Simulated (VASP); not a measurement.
# Cu2Mo (F-43m) in VASP: relaxation of cell and atoms with PBE

Aim: the relaxation of cell and atoms of Cu2Mo with PBE.

All numbers are computed with VASP 6.6.1; they aren't measurements. Logs are shortened: lines on timing, memory, paths and dates and some standing lists are left out, and cuts for length are marked.

## (1) The cell of the first run

It takes space group F-43m (No. 216, cubic). The conventional cell has a = 5.627 Å, b = 5.627 Å, c = 5.627 Å, α = 90.00°, β = 90.00°, γ = 90.00°. Cu (site symmetry -43m) has 4 Cu at 2.44 Å and 6 Mo at 2.81 Å within 3.2 Å. Within 3.2 Å of Cu (site symmetry -43m) lie 4 Mo at 2.44 Å and 4 Cu at 2.44 Å. Mo (site symmetry -43m) has 10 Cu at 2.44 to 2.81 Å within 3.2 Å.

The cell was generated, and may not be a known phase.

## (2) Relaxation of cell and atoms, PBE

File INCAR:

```
  PREC = Accurate
  ENCUT = 600
  EDIFF = 1E-7
  ISMEAR = 0
  SIGMA = 0.1
  LREAL = F
  LASPH = T
  NELM = 120
  ALGO = Normal
  ISIF = 3
  LWAVE = F
  LCHARG = F
  GGA = PE
  IBRION = 2
  NSW = 90
  EDIFFG = -0.04
  GGA_COMPAT = F
  NELMIN = 4
```

File KPOINTS:

```
Automatic mesh
0
Gamma
  6 6 6
```

File POSCAR:

```
Cu2Mo
1.0
    0.0000000000      2.8133995600      2.8133995600
    2.8133995600      0.0000000000      2.8133995600
    2.8133995600      2.8133995600      0.0000000000
Cu Mo
2 1
Direct
    0.2500000000      0.2500000000      0.2500000000
    0.0000000000      0.0000000000      0.0000000000
    0.7500000000      0.7500000000      0.7500000000
```

Potentials or basis: VASP PAW PBE potentials, release 64 (Cu, Mo_sv).

Command:

```sh
cat potpaw_PBE.64/Cu/POTCAR potpaw_PBE.64/Mo_sv/POTCAR > POTCAR
mpirun -np 1 vasp_std > vasp.out
```

OUTCAR:

```text
PREC = Accurate
   ENCUT = 600
   EDIFF = 1E-7
   ISMEAR = 0
   LREAL = F
   LASPH = T
   NELM = 120
   ISIF = 3
   GGA = PE
   IBRION = 2
   NSW = 90
   EDIFFG = -0.04
   NELMIN = 4

 ion  position               nearest neighbor table
   1  0.250  0.250  0.250-   2 2.44   2 2.44   2 2.44   2 2.44   3 2.81   3 2.81   3 2.81   3 2.81
                             3 2.81   3 2.81
   2  0.000  0.000  0.000-   3 2.44   3 2.44   3 2.44   1 2.44   1 2.44   1 2.44   3 2.44   1 2.44

   3  0.750  0.750  0.750-   2 2.44   2 2.44   2 2.44   2 2.44   1 2.81   1 2.81   1 2.81   1 2.81
                             1 2.81   1 2.81

  LATTYP: Found a face centered cubic cell.
 ALAT       =     5.6267991200

  Lattice vectors:

 A1 = (   0.0000000000,   2.8133995600,   2.8133995600)
 A2 = (   2.8133995600,   0.0000000000,   2.8133995600)
 A3 = (   2.8133995600,   2.8133995600,   0.0000000000)

Analysis of symmetry for initial positions (statically):
=====================================================================
 Subroutine PRICEL returns:
 Original cell was already a primitive cell.

 Routine SETGRP: Setting up the symmetry group for a
 face centered cubic supercell.

 Subroutine GETGRP returns: Found 24 space group operations
 (whereof 24 operations were pure point group operations)
 out of a pool of 48 trial point group operations.

The static configuration has the point symmetry T_d .

Analysis of symmetry for dynamics (positions and initial velocities):
=====================================================================
 Subroutine PRICEL returns:
 Original cell was already a primitive cell.

 Routine SETGRP: Setting up the symmetry group for a
 face centered cubic supercell.

 Subroutine GETGRP returns: Found 24 space group operations
 (whereof 24 operations were pure point group operations)
 out of a pool of 48 trial point group operations.

The dynamic configuration has the point symmetry T_d .

 Subroutine INISYM returns: Found 24 space group operations
 (whereof 24 operations are pure point group operations),
 and found     1 'primitive' translations

----------------------------------------------------------------------------------------

                                     Primitive cell

  volume of cell :      44.5373

  direct lattice vectors                    reciprocal lattice vectors
[... 69 lines left out ...]
   NGXF,Y,Z  is equivalent  to a cutoff of  26.74, 26.74, 26.74 a.u.
 SYSTEM =  unknown system
   PREC   = accura    normal or accurate (medium, high low for compatibility)
   ISTART =      0    job   : 0-new  1-cont  2-samecut
   ICHARG =      2    charge: 1-file 2-atom 10-const
   ISPIN  =      1    spin polarized calculation?
   LNONCOLLINEAR =      F non collinear calculations
   LSORBIT =      F    spin-orbit coupling
   LASPH  =      T    aspherical Exc in radial PAW
   ENCUT  =  600.0 eV  44.10 Ry    6.64 a.u.   7.95  7.95  7.95*2*pi/ulx,y,z
   NELM   =    120;   NELMIN=  4; NELMDL= -5     # of ELM steps
   EDIFF  = 0.1E-06   stopping-criterion for ELM
   LREAL  =      F    real-space projection
   EDIFFG = -.4E-01   stopping-criterion for IOM
   NSW    =     90    number of steps for IOM
   IBRION =      2    ionic relax: 0-MD 1-quasi-New 2-CG
   NFREE  =      1    steps in history (QN), initial steepest desc. (CG)
   ISIF   =      3    stress and relaxation
   ISYM   =      2    0-nonsym 1-usesym 2-fastsym
   POTIM  = 0.5000    time-step for ionic-motion
   TEBEG  =    0.0;   TEEND  =   0.0 temperature during run
   PSTRESS=    0.0 pullay stress
   NELECT =      36.0000    total number of electrons
   NUPDOWN=      -1.0000    fix difference up-down
   EMIN   =  10.00;   EMAX   =-10.00  energy-range for DOS
   EFERMI =   0.00;   METHOD = LEGACY
   ISMEAR =     0;   SIGMA  =   0.10  broadening in eV -4-tet -1-fermi 0-gaus
   EFERMI_NEDOS =   21; number of points for ismear=-14 and -15
   IALGO  =     38    algorithm
   IMIX   =      4    mixing-type and parameters
     AMIX     =   0.40;   BMIX     =  1.00
     AMIX_MAG =   1.60;   BMIX_MAG =  1.00
  volume/ion in A,a.u.               =      14.85       100.18
  Fermi-wavevector in a.u.,A,eV,Ry     =   1.524992  2.881817 31.641720  2.325601
  Thomas-Fermi vector in A             =   2.633223
   LORBIT       =      0    0 simple, 1 ext, 2 COOP (PROOUT), +10 PAW based schemes
   GGA     = PE    functional components
   LHFCALC =     F    Hartree Fock is set to
   AEXX    =    0.0000 exact exchange contribution
   IVDW    =     0    specifies the selected vdW correction
   LEPSILON=     F    determine dielectric tensor
   LRPA    =     F    only Hartree local field effects (RPA)
 conjugate gradient relaxation of ions
 non-spin polarized calculation
 Gauss-broadening in eV      SIGMA  =   0.10
  energy-cutoff  :      600.00
  volume of cell :       44.54
 maximum number of plane-waves:      1524
   NGX = 15   NGY = 15   NGZ = 15

--------------------------------------- Ionic step        1  -------------------------------------------

 number of electron      35.9999995 magnetization

 Free energy of the ion-electron system (eV)
  ---------------------------------------------------
  ext. energy  EPLUGINS =         0.00000000
  ---------------------------------------------------
  free energy    TOTEN  =       -16.16615828 eV

  energy without entropy =      -16.16320392  energy(sigma->0) =      -16.16468110

------------------------ aborting loop because EDIFF is reached ----------------------------------------

  FORCE on cell =-STRESS in cart. coord.  units (eV):
  Direction    XX          YY          ZZ          XY          YZ          ZX
  --------------------------------------------------------------------------------------
  -------------------------------------------------------------------------------------
  Total        0.2207796      0.2207796      0.2207796      0.0000000      0.0000000      0.0000000
  in kB        7.9422811      7.9422811      7.9422811      0.0000000      0.0000000      0.0000000
  external PRESSURE =       7.9422811 kB  Pullay stress =       0.0000000 kB
[... 61 lines left out ...]
--------------------------------------- Ionic step        3  -------------------------------------------

 number of electron      36.0000002 magnetization

 Free energy of the ion-electron system (eV)
  ---------------------------------------------------
  ext. energy  EPLUGINS =         0.00000000
  ---------------------------------------------------
  free energy    TOTEN  =       -16.16678050 eV

  energy without entropy =      -16.16381448  energy(sigma->0) =      -16.16529749

 E-fermi :   7.7778     XC(G=0): -12.1381

 val. band max:        7.7298939072   @ k =   0.5000   0.5000   0.0000
 cond. band min:       8.1031681869   @ k =   0.3333   0.1667   0.0000
 fundamental gap:      0.3732742796
 Fermi energy:         7.7778100941

 k-point     1 :       0.0000    0.0000    0.0000
  band No.  band energies     occupation
      1     -53.4027      2.00000
      2     -27.4620      2.00000
      3     -27.4620      2.00000
      4     -27.4620      2.00000
      5      -0.0422      2.00000
      6       3.0534      2.00000
[... 419 lines left out ...]
  FREE ENERGIE OF THE ION-ELECTRON SYSTEM (eV)
  ---------------------------------------------------
  free  energy   TOTEN  =       -16.1667805021 eV

  energy  without entropy=      -16.1638144822  energy(sigma->0) =      -16.16529749

 reached required accuracy - stopping structural energy minimisation
```

Run time: 81 s. Hardware: 1 thread of Intel Xeon (Emerald Rapids), shared host; peak memory 0.2 GiB.

What came out:

* Free energy: -16.1668 eV
* Relaxed volume: 14.93 Å³/atom
* Relaxed cell: a = 3.986 Å, b = 3.986 Å, c = 3.986 Å, α = 60.00°, β = 60.00°, γ = 60.00°
* Space group after relaxing (to 0.1 Å): F-43m (No. 216)
* Energy gained by relaxing: 0.2 meV/atom
* Ionic steps: 3
* Pressure after relaxing: 0.0 GPa
* Band gap on the k mesh: zero (bands 18 and 19 overlap by 0.61 eV)

Step by step:
| step | energy change (eV) | largest force (eV/Å) | pressure (GPa) | volume (Å³) |
| --- | --- | --- | --- | --- |
| 1 | 0.0000 | 0.0000 | 0.79 | 44.54 |
| 2 | 0.0000 | 0.0000 | -0.79 | 45.01 |
| 3 | -0.0006 | 0.0000 | 0.00 | 44.78 |

Final structure:
```cif
data_structure
_symmetry_space_group_name_H-M 'P 1'
_symmetry_Int_Tables_number 1
_cell_length_a 3.9860
_cell_length_b 3.9860
_cell_length_c 3.9860
_cell_angle_alpha 60.000
_cell_angle_beta 60.000
_cell_angle_gamma 60.000
_cell_volume 44.78
loop_
_atom_site_label
_atom_site_type_symbol
_atom_site_fract_x
_atom_site_fract_y
_atom_site_fract_z
_atom_site_occupancy
Cu1 Cu 0.25000 0.25000 0.25000 1
Cu2 Cu 0.00000 0.00000 0.00000 1
Mo1 Mo 0.75000 0.75000 0.75000 1
```

The gap in the log of VASP goes by the Fermi energy; the results here count the filled bands.